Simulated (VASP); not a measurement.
# TiGa2C6 (Fm-3m) in VASP: a series of runs

Runs on TiGa2C6. Level: PBE. Tasks: single point, relaxation of cell and atoms.

Program: VASP 6.6.1. These are calculated values, not measurements. Logs are shortened: lines on timing, memory, paths and dates and some standing lists are left out, and cuts for length are marked.

**1. The cell of the first run**

Symmetry: Fm-3m, No. 225, cubic system. The conventional cell has a = 7.878 Å, b = 7.878 Å, c = 7.878 Å, α = 90.00°, β = 90.00°, γ = 90.00°. Ti (site symmetry m-3m) has 12 C at 2.79 Å and 8 Ga at 3.41 Å within 3.7 Å. Ga (site symmetry -43m) has 6 C at 1.97 Å within 2.6 Å. C (site symmetry mmm) has 2 Ga at 1.97 Å within 2.6 Å.

The cell was generated, and may not be a known phase.

**2. Single point, PBE**

INCAR reads:

```
ALGO = Normal
EDIFF = 1E-6
ENCUT = 520
GGA = PE
ISIF = 2
ISMEAR = 0
LASPH = T
LCHARG = F
LREAL = F
LWAVE = F
NBANDS = 41
NELM = 100
PREC = Accurate
SIGMA = 0.1
```

KPOINTS reads:

```
k-points
0
Gamma
  8 8 8
```

POSCAR reads:

```
TiGa2C6
1.0
    0.0000000000      3.9391222672      3.9391222672
    3.9391222672      0.0000000000      3.9391222672
    3.9391222672      3.9391222672      0.0000000000
Ti Ga C
1 2 6
Direct
    0.0000000000      0.0000000000      0.0000000000
    0.2500000000      0.2500000000      0.2500000000
    0.7500000000      0.7500000000      0.7500000000
    0.5000000000      0.0000000000      0.0000000000
    0.0000000000      0.5000000000      0.5000000000
    0.0000000000      0.5000000000      0.0000000000
    0.5000000000      0.0000000000      0.5000000000
    0.0000000000      0.0000000000      0.5000000000
    0.5000000000      0.5000000000      0.0000000000
```

Potentials or basis: VASP PAW PBE potentials, release 64 (Ti_sv, Ga_d, C).

Launch:

```
> cat potpaw_PBE.64/Ti_sv/POTCAR potpaw_PBE.64/Ga_d/POTCAR potpaw_PBE.64/C/POTCAR > POTCAR
> mpirun -np 1 vasp_std > vasp.out
```

OUTCAR:

```text
EDIFF = 1E-6
   ENCUT = 520
   GGA = PE
   ISIF = 2
   ISMEAR = 0
   LASPH = T
   LREAL = F
   NELM = 100
   PREC = Accurate

 ion  position               nearest neighbor table
   1  0.000  0.000  0.000-
   2  0.250  0.250  0.250-   4 1.97   5 1.97   6 1.97   7 1.97   8 1.97   9 1.97
   3  0.750  0.750  0.750-   4 1.97   5 1.97   6 1.97   7 1.97   8 1.97   9 1.97
   4  0.500  0.000  0.000-   2 1.97   3 1.97
   5  0.000  0.500  0.500-   2 1.97   3 1.97
   6  0.000  0.500  0.000-   2 1.97   3 1.97
   7  0.500  0.000  0.500-   2 1.97   3 1.97
   8  0.000  0.000  0.500-   2 1.97   3 1.97
   9  0.500  0.500  0.000-   2 1.97   3 1.97

  LATTYP: Found a face centered cubic cell.
 ALAT       =     7.8782445344

  Lattice vectors:

 A1 = (   0.0000000000,   3.9391222672,   3.9391222672)
 A2 = (   3.9391222672,   0.0000000000,   3.9391222672)
 A3 = (   3.9391222672,   3.9391222672,   0.0000000000)

Analysis of symmetry for initial positions (statically):
=====================================================================
 Subroutine PRICEL returns:
 Original cell was already a primitive cell.

 Routine SETGRP: Setting up the symmetry group for a
 face centered cubic supercell.

 Subroutine GETGRP returns: Found 48 space group operations
 (whereof 48 operations were pure point group operations)
 out of a pool of 48 trial point group operations.

The static configuration has the point symmetry O_h .

Analysis of symmetry for dynamics (positions and initial velocities):
=====================================================================
 Subroutine PRICEL returns:
 Original cell was already a primitive cell.

 Routine SETGRP: Setting up the symmetry group for a
 face centered cubic supercell.

 Subroutine GETGRP returns: Found 48 space group operations
 (whereof 48 operations were pure point group operations)
 out of a pool of 48 trial point group operations.

The dynamic configuration has the point symmetry O_h .

 Subroutine INISYM returns: Found 48 space group operations
 (whereof 48 operations are pure point group operations),
 and found     1 'primitive' translations

----------------------------------------------------------------------------------------

                                     Primitive cell

  volume of cell :     122.2442

  direct lattice vectors                    reciprocal lattice vectors
     0.000000000  3.939122267  3.939122267    -0.126931831  0.126931831  0.126931831
     3.939122267  0.000000000  3.939122267     0.126931831 -0.126931831  0.126931831
     3.939122267  3.939122267  0.000000000     0.126931831  0.126931831 -0.126931831

  length of vectors
     5.570760134  5.570760134  5.570760134     0.219852380  0.219852380  0.219852380

  position of ions in fractional coordinates (direct lattice)
     0.000000000  0.000000000  0.000000000
     0.250000000  0.250000000  0.250000000
     0.750000000  0.750000000  0.750000000
     0.500000000  0.000000000  0.000000000
     0.000000000  0.500000000  0.500000000
     0.000000000  0.500000000  0.000000000
     0.500000000  0.000000000  0.500000000
     0.000000000  0.000000000  0.500000000
     0.500000000  0.500000000  0.000000000

  ion indices of the primitive-cell ions
   primitive index   ion index
                 1           1
                 2           2
                 3           3
                 4           4
                 5           5
                 6           6
                 7           7
                 8           8
                 9           9

----------------------------------------------------------------------------------------

 KPOINTS: k-points

Automatic generation of k-mesh.
 Grid dimensions read from file:
 generate k-points for:    8    8    8

 Generating k-lattice:

  Cartesian coordinates                     Fractional coordinates (reciprocal lattice)
    -0.015866479  0.015866479  0.015866479     0.125000000  0.000000000  0.000000000
     0.015866479 -0.015866479  0.015866479     0.000000000  0.125000000  0.000000000
     0.015866479  0.015866479 -0.015866479     0.000000000  0.000000000  0.125000000

  Length of vectors
     0.027481547  0.027481547  0.027481547

  Shift w.r.t. Gamma in fractional coordinates (k-lattice)
     0.000000000  0.000000000  0.000000000

 Subroutine IBZKPT returns following result:
 ===========================================

 Found     29 irreducible k-points:

 Following reciprocal coordinates:
            Coordinates               Weight
  0.000000  0.000000  0.000000      1.000000
  0.125000  0.000000  0.000000      8.000000
  0.250000  0.000000  0.000000      8.000000
  0.375000  0.000000  0.000000      8.000000
  0.500000  0.000000  0.000000      4.000000
  0.125000  0.125000  0.000000      6.000000
[... 16 lines left out ...]
  0.500000  0.250000  0.125000     48.000000
 -0.375000  0.250000  0.125000     24.000000
 [... further k-points ...]
   k-points           NKPTS =     29   k-points in BZ     NKDIM =     29   number of bands    NBANDS=     41
   number of dos      NEDOS =    301   number of ions     NIONS =      9
   total plane-waves  NPLWV =  74088
   dimension x,y,z NGX =    42 NGY =   42 NGZ =   42
   dimension x,y,z NGXF=    84 NGYF=   84 NGZF=   84
   ions per type =               1   2   6
   NGX,Y,Z   is equivalent  to a cutoff of  12.53, 12.53, 12.53 a.u.
   NGXF,Y,Z  is equivalent  to a cutoff of  25.07, 25.07, 25.07 a.u.
 SYSTEM =  unknown system
   PREC   = accura    normal or accurate (medium, high low for compatibility)
   ISTART =      0    job   : 0-new  1-cont  2-samecut
   ICHARG =      2    charge: 1-file 2-atom 10-const
   ISPIN  =      1    spin polarized calculation?
   LNONCOLLINEAR =      F non collinear calculations
   LSORBIT =      F    spin-orbit coupling
   LASPH  =      T    aspherical Exc in radial PAW
   ENCUT  =  520.0 eV  38.22 Ry    6.18 a.u.  10.36 10.36 10.36*2*pi/ulx,y,z
   NELM   =    100;   NELMIN=  2; NELMDL= -5     # of ELM steps
   EDIFF  = 0.1E-05   stopping-criterion for ELM
   LREAL  =      F    real-space projection
   EDIFFG = 0.1E-04   stopping-criterion for IOM
   NSW    =      0    number of steps for IOM
   IBRION =     -1    ionic relax: 0-MD 1-quasi-New 2-CG
   NFREE  =      0    steps in history (QN), initial steepest desc. (CG)
   ISIF   =      2    stress and relaxation
   ISYM   =      2    0-nonsym 1-usesym 2-fastsym
   POTIM  = 0.5000    time-step for ionic-motion
   TEBEG  =    0.0;   TEEND  =   0.0 temperature during run
   PSTRESS=    0.0 pullay stress
   NELECT =      62.0000    total number of electrons
   NUPDOWN=      -1.0000    fix difference up-down
   EMIN   =  10.00;   EMAX   =-10.00  energy-range for DOS
   EFERMI =   0.00;   METHOD = LEGACY
   ISMEAR =     0;   SIGMA  =   0.10  broadening in eV -4-tet -1-fermi 0-gaus
   EFERMI_NEDOS =   21; number of points for ismear=-14 and -15
   IALGO  =     38    algorithm
   IMIX   =      4    mixing-type and parameters
     AMIX     =   0.40;   BMIX     =  1.00
     AMIX_MAG =   1.60;   BMIX_MAG =  1.00
  volume/ion in A,a.u.               =      13.58        91.66
  Fermi-wavevector in a.u.,A,eV,Ry     =   1.305557  2.467146 23.190856  1.704480
  Thomas-Fermi vector in A             =   2.436418
   LORBIT       =      0    0 simple, 1 ext, 2 COOP (PROOUT), +10 PAW based schemes
   GGA     = PE    functional components
   LHFCALC =     F    Hartree Fock is set to
   AEXX    =    0.0000 exact exchange contribution
   IVDW    =     0    specifies the selected vdW correction
   LEPSILON=     F    determine dielectric tensor
   LRPA    =     F    only Hartree local field effects (RPA)
 non-spin polarized calculation
 Gauss-broadening in eV      SIGMA  =   0.10
  energy-cutoff  :      520.00
  volume of cell :      122.24
 maximum number of plane-waves:      3327
 NGX is ok and might be reduce to    42

 number of electron      62.0000016 magnetization

 Free energy of the ion-electron system (eV)
  ---------------------------------------------------
  ext. energy  EPLUGINS =         0.00000000
  ---------------------------------------------------
  free energy    TOTEN  =       -43.71749009 eV

  energy without entropy =      -43.68917790  energy(sigma->0) =      -43.70333399

 E-fermi :   3.8285     XC(G=0): -10.3433

 val. band max:        3.8100677282   @ k =  -0.3750   0.2500   0.0000
 cond. band min:       3.8432204222   @ k =   0.3750   0.2500   0.0000
 fundamental gap:      0.0331526940
 Fermi energy:         3.8285150824

 k-point     1 :       0.0000    0.0000    0.0000
  band No.  band energies     occupation
      1     -54.1607      2.00000
      2     -30.3421      2.00000
      3     -30.3421      2.00000
      4     -30.3421      2.00000
      5     -10.8710      2.00000
      6     -10.8710      2.00000
[... 33 lines left out ...]
     40       5.7971      0.00000
     41       6.2085      0.00000

 k-point     2 :       0.1250    0.0000    0.0000
  band No.  band energies     occupation
      1     -54.1607      2.00000
      2     -30.3422      2.00000
      3     -30.3421      2.00000
      4     -30.3421      2.00000
      5     -10.8634      2.00000
      6     -10.8634      2.00000
[... 33 lines left out ...]
     40       5.5730      0.00000
     41       6.5890      0.00000

 k-point     3 :       0.2500    0.0000    0.0000
  band No.  band energies     occupation
      1     -54.1607      2.00000
      2     -30.3423      2.00000
      3     -30.3422      2.00000
      4     -30.3422      2.00000
      5     -10.8414      2.00000
      6     -10.8414      2.00000
[... 33 lines left out ...]
     40       5.6534      0.00000
     41       6.5741      0.00000

 k-point     4 :       0.3750    0.0000    0.0000
  band No.  band energies     occupation
      1     -54.1607      2.00000
      2     -30.3424      2.00000
      3     -30.3422      2.00000
      4     -30.3422      2.00000
      5     -10.8068      2.00000
      6     -10.8068      2.00000
[... 825 lines left out ...]
     40       5.6376      0.00000
     41       6.3188      0.00000

 k-point    23 :       0.5000    0.2500    0.1250
  band No.  band energies     occupation
      1     -54.1607      2.00000
      2     -30.3424      2.00000
      3     -30.3423      2.00000
      4     -30.3422      2.00000
      5     -10.8407      2.00000
      6     -10.7767      2.00000
[... 33 lines left out ...]
     40       5.7807      0.00000
     41       6.2382      0.00000

 k-point    24 :      -0.3750    0.2500    0.1250
  band No.  band energies     occupation
      1     -54.1607      2.00000
      2     -30.3424      2.00000
      3     -30.3423      2.00000
      4     -30.3422      2.00000
      5     -10.8137      2.00000
      6     -10.8137      2.00000
[... 33 lines left out ...]
     40       5.8573      0.00000
     41       6.0987      0.00000

 [... further k-points ...]
[... 5 lines left out ...]
  --------------------------------------------------------------------------------------
  -------------------------------------------------------------------------------------
  Total        0.0208762      0.0208762      0.0208762      0.0000000     -0.0000000     -0.0000000
  in kB        0.2736111      0.2736111      0.2736111      0.0000000     -0.0000000     -0.0000000
  external PRESSURE =       0.2736111 kB  Pullay stress =       0.0000000 kB

 VOLUME and BASIS-vectors are now :
 -----------------------------------------------------------------------------
  energy-cutoff  :      520.00
  volume of cell :      122.24
      direct lattice vectors                 reciprocal lattice vectors
     0.000000000  3.939122267  3.939122267    -0.126931831  0.126931831  0.126931831
     3.939122267  0.000000000  3.939122267     0.126931831 -0.126931831  0.126931831
     3.939122267  3.939122267  0.000000000     0.126931831  0.126931831 -0.126931831

 POSITION                                       TOTAL-FORCE (eV/Angst)
 -----------------------------------------------------------------------------------
      0.00000      0.00000      0.00000         0.000000     -0.000000      0.000000
      1.96956      1.96956      1.96956         0.000000      0.000000      0.000000
      5.90868      5.90868      5.90868        -0.000000     -0.000000     -0.000000
      0.00000      1.96956      1.96956         0.000000     -0.000000      0.000000
      3.93912      1.96956      1.96956         0.000000      0.000000      0.000000
      1.96956      0.00000      1.96956         0.000000     -0.000000      0.000000
      1.96956      3.93912      1.96956         0.000000     -0.000000      0.000000
      1.96956      1.96956      0.00000         0.000000     -0.000000      0.000000
      1.96956      1.96956      3.93912         0.000000     -0.000000      0.000000
 -----------------------------------------------------------------------------------
    total drift:                               -0.000000     -0.000000      0.000000

  FREE ENERGIE OF THE ION-ELECTRON SYSTEM (eV)
  ---------------------------------------------------
  free  energy   TOTEN  =       -43.7174900869 eV

  energy  without entropy=      -43.6891779000  energy(sigma->0) =      -43.70333399
```

Wall time 5.5 min (1 thread of Intel Xeon Platinum 8259CL at 2.50GHz (Skylake/Cascade Lake), shared host); peak memory 0.33 GiB.

What came out:

| Property | Result |
| --- | --- |
| Free energy | -43.7175 eV |
| Pressure | 0.0 GPa |
| Band gap on the k mesh | zero (bands 31 and 32 overlap by 1.55 eV) |

**3. Relaxation of cell and atoms, PBE**

This run uses another cell than the first one, of 13.55 Å³/atom.

INCAR reads:

```
SYSTEM = TiGa2C6
PREC = Accurate
ENCUT = 600
EDIFF = 1E-6
ISMEAR = 0
SIGMA = 0.1
LREAL = .False.
LASPH = .True.
NELM = 80
ALGO = Normal
ISIF = 3
LWAVE = .False.
LCHARG = .False.
GGA = PE
IBRION = 2
NSW = 100
EDIFFG = -0.01
```

KPOINTS reads:

```
Automatic mesh
0
Gamma
  8 8 8
  0 0 0
```

POSCAR: that of step 2 with these lines changed.

```diff
@@ -2,5 +2,5 @@
 1.0
-    0.0000000000      3.9391222672      3.9391222672
-    3.9391222672      0.0000000000      3.9391222672
-    3.9391222672      3.9391222672      0.0000000000
+    0.0000000000      3.9356917208      3.9356917208
+    3.9356917208      0.0000000000      3.9356917208
+    3.9356917208      3.9356917208      0.0000000000
 Ti Ga C
```

Potentials or basis: VASP PAW PBE potentials, release 64 (Ti_sv, Ga_d, C).

Launch:

```
> cat potpaw_PBE.64/Ti_sv/POTCAR potpaw_PBE.64/Ga_d/POTCAR potpaw_PBE.64/C/POTCAR > POTCAR
> mpirun -np 1 vasp_std > vasp.out
```

Run time: 7.7 min. Hardware: 1 thread of Intel Xeon Platinum 8259CL at 2.50GHz (Skylake/Cascade Lake), shared host; peak memory 0.43 GiB.

Results (log left out):

```
Free energy                           : -43.7184 eV
Relaxed volume                        : 13.58 Å³/atom
Relaxed cell                          : a = 5.571 Å, b = 5.571 Å, c = 5.571 Å, α = 60.00°, β = 60.00°, γ = 60.00°
Space group after relaxing (to 0.1 Å) : Fm-3m (No. 225)
Energy gained by relaxing             : 0.0 meV/atom
Ionic steps                           : 2
Pressure after relaxing               : -0.1 GPa
Band gap on the k mesh                : zero (bands 31 and 32 overlap by 1.55 eV)
```

Step by step:
```csv
step,energy change (eV),largest force (eV/Å),pressure (GPa),volume (Å³)
1,0.0000,0.0000,0.22,121.93
2,-0.0002,0.0000,-0.07,122.25
```

Final structure:
```
Ti Ga C
1.0
     0.00000    3.93923    3.93923
     3.93923    0.00000    3.93923
     3.93923    3.93923    0.00000
Ti Ga C
1 2 6
Direct
  0.00000 0.00000 0.00000
  0.25000 0.25000 0.25000
  0.75000 0.75000 0.75000
  0.50000 0.00000 0.00000
  0.00000 0.50000 0.50000
  0.00000 0.50000 0.00000
  0.50000 0.00000 0.50000
  0.00000 0.00000 0.50000
  0.50000 0.50000 0.00000
```

Levels at points of the mesh, in eV from the Fermi level:
```tsv
k point	band 28	band 29	band 30	band 31	band 32	band 33	band 34	band 35
(0.00, 0.00, 0.00)	0.84	0.84	0.86	0.86	0.86	0.88	0.88	0.88
(0.50, 0.00, 0.00)	-1.34	-1.34	-1.07	-0.69	-0.69	0.78	0.78	1.17
(0.50, 0.50, 0.00)	-1.09	-1.09	-0.77	-0.58	-0.58	0.05	0.05	0.91
```

The gap in the log of VASP goes by the Fermi energy; the results here count the filled bands.